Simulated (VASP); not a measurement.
Here is a VASP 6.6.1 calculation.

Contents of INCAR:

```
SYSTEM = ZnAu
  PREC = Accurate
  ENCUT = 520
  EDIFF = 1E-6
  ISMEAR = 0
  SIGMA = 0.1
  LREAL = .FALSE.
  LASPH = .TRUE.
  NELM = 80
  ALGO = Normal
  ISIF = 2
  LWAVE = .FALSE.
  LCHARG = .FALSE.
  GGA = PE
  NBANDS = 18
```

KPOINTS

```
Automatic mesh
0
G
  6 6 6
  0 0 0
```

File POSCAR:

```
ZnAu
1.0
    3.1905344127      0.0000000000      0.0000000000
    0.0000000000      3.1905344127      0.0000000000
    0.0000000000      0.0000000000      3.1905344127
Zn Au
1 1
Direct
    0.5000000000      0.5000000000      0.5000000000
    0.0000000000      0.0000000000      0.0000000000
```

Potentials or basis: VASP PAW PBE potentials, release 64 (Zn, Au).

Command:

```bash
$ cat potpaw_PBE.64/Zn/POTCAR potpaw_PBE.64/Au/POTCAR > POTCAR
$ mpirun -np 1 vasp_std > vasp.out
```

Q: What does it give for the band gap on the k mesh?

A: Zero (an odd number of electrons rules out a gap without spin polarisation).

Q: Estimate the pressure.

A: -0.1 GPa.

Caveat: spin-orbit coupling is left out, which moves the levels of the heavy elements.

The PBE single point behind this (2 atoms in its input) took 13 s on one MPI rank of virtual AMD Turin. The host was shared with other jobs.
